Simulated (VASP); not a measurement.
# RaS in VASP: further runs

RaS is run at these levels: r2SCAN; tasks: single point, relaxation of shape and atoms at fixed volume.

Everything below comes from runs of VASP 6.6.1. Logs are shortened: lines on timing, memory, paths and dates and some standing lists are left out, and cuts for length are marked.

## (1) The cell of the first run

Symmetry: P-6m2, No. 187, hexagonal system. Conventional cell: a = 4.601 Å, b = 4.601 Å, c = 4.162 Å, α = 90.00°, β = 90.00°, γ = 120.00°. Ra (site symmetry -6m2) has 6 S at 3.37 Å and 2 Ra at 4.16 Å within 4.4 Å. S (site symmetry -6m2) has 6 Ra at 3.37 Å and 2 S at 4.16 Å within 4.4 Å.

## (2) Single point, r2SCAN (38.15 Å³/atom)

Input file POSCAR:

```
RaS
1.0
    4.6011517608      0.0000000000      0.0000000000
   -2.3005758804      3.9847143115      0.0000000000
    0.0000000000      0.0000000000      4.1618346290
Ra S
1 1
Direct
    0.0000000000      0.0000000000      0.0000000000
    0.6666666667      0.3333333333      0.5000000000
```

Input file INCAR.step1:

```
  PREC = Accurate
  ENCUT = 520
  ISMEAR = 0
  SIGMA = 0.05
  LREAL = False
  LASPH = True
  NELM = 100
  NBANDS = 15
  GGA = PE
  ALGO = Normal
  EDIFF = 1E-4
  LWAVE = True
  LCHARG = False
```

Input file INCAR.step2:

```
  PREC = Accurate
  ENCUT = 520
  EDIFF = 1E-6
  ISMEAR = 0
  SIGMA = 0.05
  LREAL = False
  LASPH = True
  NELM = 100
  ALGO = Normal
  ISIF = 2
  LWAVE = False
  LCHARG = True
  METAGGA = R2SCAN
  LMIXTAU = True
  LELF = True
  LVHAR = True
  NBANDS = 15
  ISTART = 1
```

Input file KPOINTS:

```
Automatic mesh
0
Gamma
  6 6 6
```

Potentials or basis: VASP PAW PBE potentials, release 64 (Ra_sv, S).

The run is started by

```sh
cat potpaw_PBE.64/Ra_sv/POTCAR potpaw_PBE.64/S/POTCAR > POTCAR
cp INCAR.step1 INCAR
mpirun -np 1 vasp_std > vasp.out
cp INCAR.step2 INCAR
mpirun -np 1 vasp_std > vasp.out
```

OUTCAR:

```text
PREC = Accurate
   ENCUT = 520
   EDIFF = 1E-6
   ISMEAR = 0
   LREAL = False
   LASPH = True
   NELM = 100
   ISIF = 2
   METAGGA = R2SCAN
   ISTART = 1

 ion  position               nearest neighbor table
   1  0.000  0.000  0.000-
   2  0.667  0.333  0.500-

  LATTYP: Found a hexagonal cell.
 ALAT       =     4.6011517608
 C/A-ratio  =     0.9045201822

  Lattice vectors:

 A1 = (   4.6011517608,   0.0000000000,   0.0000000000)
 A2 = (  -2.3005758804,   3.9847143115,   0.0000000000)
 A3 = (   0.0000000000,   0.0000000000,   4.1618346290)

Analysis of symmetry for initial positions (statically):
=====================================================================
 Subroutine PRICEL returns:
 Original cell was already a primitive cell.

 Routine SETGRP: Setting up the symmetry group for a
 hexagonal supercell.

 Subroutine GETGRP returns: Found 12 space group operations
 (whereof 12 operations were pure point group operations)
 out of a pool of 24 trial point group operations.

The static configuration has the point symmetry D_3h.

Analysis of symmetry for dynamics (positions and initial velocities):
=====================================================================
 Subroutine PRICEL returns:
 Original cell was already a primitive cell.

 Routine SETGRP: Setting up the symmetry group for a
 hexagonal supercell.

 Subroutine GETGRP returns: Found 12 space group operations
 (whereof 12 operations were pure point group operations)
 out of a pool of 24 trial point group operations.

The dynamic configuration has the point symmetry D_3h.

 Subroutine INISYM returns: Found 12 space group operations
 (whereof 12 operations are pure point group operations),
 and found     1 'primitive' translations

----------------------------------------------------------------------------------------

                                     Primitive cell

  volume of cell :      76.3042

  direct lattice vectors                    reciprocal lattice vectors
     4.601151761  0.000000000  0.000000000     0.217336887  0.125479510  0.000000000
    -2.300575880  3.984714311  0.000000000     0.000000000  0.250959020  0.000000000
     0.000000000  0.000000000  4.161834629     0.000000000  0.000000000  0.240278649

  length of vectors
     4.601151761  4.601151761  4.161834629     0.250959020  0.250959020  0.240278649

  position of ions in fractional coordinates (direct lattice)
     0.000000000  0.000000000  0.000000000
     0.666666667  0.333333333  0.500000000

  ion indices of the primitive-cell ions
   primitive index   ion index
                 1           1
                 2           2

----------------------------------------------------------------------------------------

 KPOINTS: Automatic mesh

Automatic generation of k-mesh.
 Grid dimensions read from file:
 generate k-points for:    6    6    6

 Generating k-lattice:

  Cartesian coordinates                     Fractional coordinates (reciprocal lattice)
     0.036222814  0.020913252  0.000000000     0.166666667  0.000000000  0.000000000
     0.000000000  0.041826503  0.000000000     0.000000000  0.166666667  0.000000000
     0.000000000  0.000000000  0.040046441     0.000000000  0.000000000  0.166666667

  Length of vectors
     0.041826503  0.041826503  0.040046441

  Shift w.r.t. Gamma in fractional coordinates (k-lattice)
     0.000000000  0.000000000  0.000000000

 Subroutine IBZKPT returns following result:
 ===========================================

 Found     28 irreducible k-points:

 Following reciprocal coordinates:
            Coordinates               Weight
  0.000000  0.000000  0.000000      1.000000
  0.166667  0.000000  0.000000      6.000000
  0.333333  0.000000  0.000000      6.000000
  0.500000  0.000000  0.000000      3.000000
  0.166667  0.166667  0.000000      6.000000
  0.333333  0.166667  0.000000     12.000000
[... 16 lines left out ...]
  0.166667  0.000000  0.500000      6.000000
  0.333333  0.000000  0.500000      6.000000
 [... further k-points ...]
   k-points           NKPTS =     28   k-points in BZ     NKDIM =     28   number of bands    NBANDS=     15
   number of dos      NEDOS =    301   number of ions     NIONS =      2
   total plane-waves  NPLWV =  41472
   dimension x,y,z NGX =    36 NGY =   36 NGZ =   32
   dimension x,y,z NGXF=    72 NGYF=   72 NGZF=   64
   ions per type =               1   1
   NGX,Y,Z   is equivalent  to a cutoff of  13.01, 13.01, 12.78 a.u.
   NGXF,Y,Z  is equivalent  to a cutoff of  26.01, 26.01, 25.57 a.u.
 SYSTEM =  unknown system
   PREC   = accura    normal or accurate (medium, high low for compatibility)
   ISTART =      1    job   : 0-new  1-cont  2-samecut
   ICHARG =      0    charge: 1-file 2-atom 10-const
   ISPIN  =      1    spin polarized calculation?
   LNONCOLLINEAR =      F non collinear calculations
   LSORBIT =      F    spin-orbit coupling
   LASPH  =      T    aspherical Exc in radial PAW
   ENCUT  =  520.0 eV  38.22 Ry    6.18 a.u.   8.56  8.56  7.74*2*pi/ulx,y,z
   NELM   =    100;   NELMIN=  2; NELMDL=  0     # of ELM steps
   EDIFF  = 0.1E-05   stopping-criterion for ELM
   LREAL  =      F    real-space projection
   EDIFFG = 0.1E-04   stopping-criterion for IOM
   NSW    =      0    number of steps for IOM
   IBRION =     -1    ionic relax: 0-MD 1-quasi-New 2-CG
   NFREE  =      0    steps in history (QN), initial steepest desc. (CG)
   ISIF   =      2    stress and relaxation
   ISYM   =      2    0-nonsym 1-usesym 2-fastsym
   POTIM  = 0.5000    time-step for ionic-motion
   TEBEG  =    0.0;   TEEND  =   0.0 temperature during run
   PSTRESS=    0.0 pullay stress
   NELECT =      16.0000    total number of electrons
   NUPDOWN=      -1.0000    fix difference up-down
   EMIN   =  10.00;   EMAX   =-10.00  energy-range for DOS
[... 5 lines left out ...]
     AMIX     =   0.40;   BMIX     =  1.00
     AMIX_MAG =   1.60;   BMIX_MAG =  1.00
  volume/ion in A,a.u.               =      38.15       257.46
  Fermi-wavevector in a.u.,A,eV,Ry     =   0.972595  1.837938 12.870305  0.945941
  Thomas-Fermi vector in A             =   2.102906
   LORBIT       =      0    0 simple, 1 ext, 2 COOP (PROOUT), +10 PAW based schemes
   METAGGA = R2SCAN    functional components
   LHFCALC =     F    Hartree Fock is set to
   AEXX    =    0.0000 exact exchange contribution
   IVDW    =     0    specifies the selected vdW correction
   LEPSILON=     F    determine dielectric tensor
   LRPA    =     F    only Hartree local field effects (RPA)
 non-spin polarized calculation
 Gauss-broadening in eV      SIGMA  =   0.05
  energy-cutoff  :      520.00
  volume of cell :       76.30
 maximum number of plane-waves:      2092
 NGX is ok and might be reduce to    36
   NGX = 17   NGY = 17   NGZ = 15

 number of electron      15.9999999 magnetization

 Free energy of the ion-electron system (eV)
  ---------------------------------------------------
  ext. energy  EPLUGINS =         0.00000000
  ---------------------------------------------------
  free energy    TOTEN  =       -76.71245927 eV

  energy without entropy =      -76.71245927  energy(sigma->0) =      -76.71245927

 E-fermi :   2.2892     XC(G=0):  -8.7644

 val. band max:        2.0677741353   @ k =   0.0000   0.0000   0.0000
 cond. band min:       4.4410477032   @ k =   0.0000   0.0000   0.0000
 fundamental gap:      2.3732735679
 Fermi energy:         2.2891634919

 k-point     1 :       0.0000    0.0000    0.0000
  band No.  band energies     occupation
      1     -27.4200      2.00000
      2      -8.8625      2.00000
      3      -8.6230      2.00000
      4      -8.6230      2.00000
      5      -8.4568      2.00000
      6       1.4031      2.00000
      7       1.4031      2.00000
      8       2.0678      2.00000
      9       4.4410      0.00000
     10       5.0901      0.00000
     11       8.1637      0.00000
     12       8.1637      0.00000
     13       9.7299      0.00000
     14       9.7299      0.00000
     15       9.9020      0.00000

 k-point     2 :       0.1667    0.0000    0.0000
  band No.  band energies     occupation
      1     -27.4148      2.00000
      2      -9.3405      2.00000
      3      -8.6564      2.00000
      4      -8.4347      2.00000
      5      -8.1638      2.00000
      6       0.9868      2.00000
      7       1.4830      2.00000
      8       1.9277      2.00000
      9       4.9718      0.00000
     10       5.7237      0.00000
     11       7.2995      0.00000
     12       8.3169      0.00000
     13       9.4640      0.00000
     14       9.6914      0.00000
     15      10.6920      0.00000

 k-point     3 :       0.3333    0.0000    0.0000
  band No.  band energies     occupation
      1     -27.4045      2.00000
      2      -9.7719      2.00000
      3      -8.7217      2.00000
      4      -8.3898      2.00000
      5      -7.7721      2.00000
      6       0.4739      2.00000
      7       1.6289      2.00000
      8       1.6655      2.00000
      9       5.1707      0.00000
     10       7.0195      0.00000
     11       7.4190      0.00000
     12       8.9491      0.00000
     13       9.0887      0.00000
     14       9.2707      0.00000
     15      10.8911      0.00000

 k-point     4 :       0.5000    0.0000    0.0000
  band No.  band energies     occupation
      1     -27.3993      2.00000
      2      -9.9320      2.00000
      3      -8.7537      2.00000
      4      -8.3670      2.00000
      5      -7.6331      2.00000
      6       0.2971      2.00000
      7       1.5418      2.00000
      8       1.6943      2.00000
      9       4.9351      0.00000
     10       7.7154      0.00000
     11       8.4635      0.00000
     12       8.9409      0.00000
     13       9.0328      0.00000
     14       9.7783      0.00000
     15       9.9882      0.00000
[... 307 lines left out ...]
 k-point    22 :       0.0000    0.0000    0.5000
  band No.  band energies     occupation
      1     -27.3847      2.00000
      2     -10.1139      2.00000
      3      -8.5231      2.00000
      4      -8.5231      2.00000
      5      -7.3532      2.00000
      6      -0.1347      2.00000
      7       1.4556      2.00000
      8       1.4556      2.00000
      9       6.7906      0.00000
     10       6.8038      0.00000
     11       6.8038      0.00000
     12       7.5151      0.00000
     13       7.5151      0.00000
     14       8.4479      0.00000
     15      10.7882      0.00000

 k-point    23 :       0.1667    0.0000    0.5000
  band No.  band energies     occupation
      1     -27.3800      2.00000
      2      -9.9827      2.00000
      3      -8.6556      2.00000
      4      -8.5501      2.00000
      5      -7.5514      2.00000
      6       0.1333      2.00000
      7       1.3356      2.00000
      8       1.3907      2.00000
      9       5.7698      0.00000
     10       6.9588      0.00000
     11       7.2381      0.00000
     12       7.9788      0.00000
     13       8.4078      0.00000
     14       9.7081      0.00000
     15      11.1526      0.00000

 k-point    24 :       0.3333    0.0000    0.5000
  band No.  band energies     occupation
      1     -27.3706      2.00000
      2      -9.6366      2.00000
      3      -8.9015      2.00000
      4      -8.6031      2.00000
      5      -8.0263      2.00000
      6       0.5792      2.00000
      7       1.1215      2.00000
      8       1.2126      2.00000
      9       5.6921      0.00000
     10       7.0251      0.00000
     11       8.4643      0.00000
     12       9.0992      0.00000
     13       9.9679      0.00000
     14      10.7213      0.00000
     15      12.0104      0.00000

 [... further k-points ...]

------------------------ aborting loop because EDIFF is reached ----------------------------------------

  FORCE on cell =-STRESS in cart. coord.  units (eV):
  Direction    XX          YY          ZZ          XY          YZ          ZX
  --------------------------------------------------------------------------------------
  -------------------------------------------------------------------------------------
  Total       -1.0933073     -1.0933073     -1.0541386      0.0000000     -0.0000000      0.0000000
  in kB      -22.9564262    -22.9564262    -22.1339905      0.0000000     -0.0000000      0.0000000
  external PRESSURE =     -22.6822810 kB  Pullay stress =       0.0000000 kB

 VOLUME and BASIS-vectors are now :
 -----------------------------------------------------------------------------
  energy-cutoff  :      520.00
  volume of cell :       76.30
      direct lattice vectors                 reciprocal lattice vectors
     4.601151761  0.000000000  0.000000000     0.217336887  0.125479510  0.000000000
    -2.300575880  3.984714311  0.000000000     0.000000000  0.250959020  0.000000000
     0.000000000  0.000000000  4.161834629     0.000000000  0.000000000  0.240278649

 POSITION                                       TOTAL-FORCE (eV/Angst)
 -----------------------------------------------------------------------------------
      0.00000      0.00000      0.00000        -0.000000      0.000000      0.000000
      2.30058      1.32824      2.08092         0.000000     -0.000000      0.000000
 -----------------------------------------------------------------------------------
    total drift:                               -0.000000      0.000000     -0.000000

  FREE ENERGIE OF THE ION-ELECTRON SYSTEM (eV)
  ---------------------------------------------------
  free  energy   TOTEN  =       -76.7124592708 eV

  energy  without entropy=      -76.7124592708  energy(sigma->0) =      -76.71245927
```

It took 54 s on 1 thread of Intel Xeon 6975P-C (Granite Rapids), shared host; peak memory 0.23 GiB.

Results:

| Item | Value |
| --- | --- |
| Free energy | -76.7125 eV |
| Pressure | -2.3 GPa |
| Band gap on the k mesh | 2.37 eV |

Caveat: the PAW data sets were made with another functional, which shifts forces and pressure a little; spin-orbit coupling is left out, which moves the levels of the heavy elements.

(Continued in part 2 of 2.)
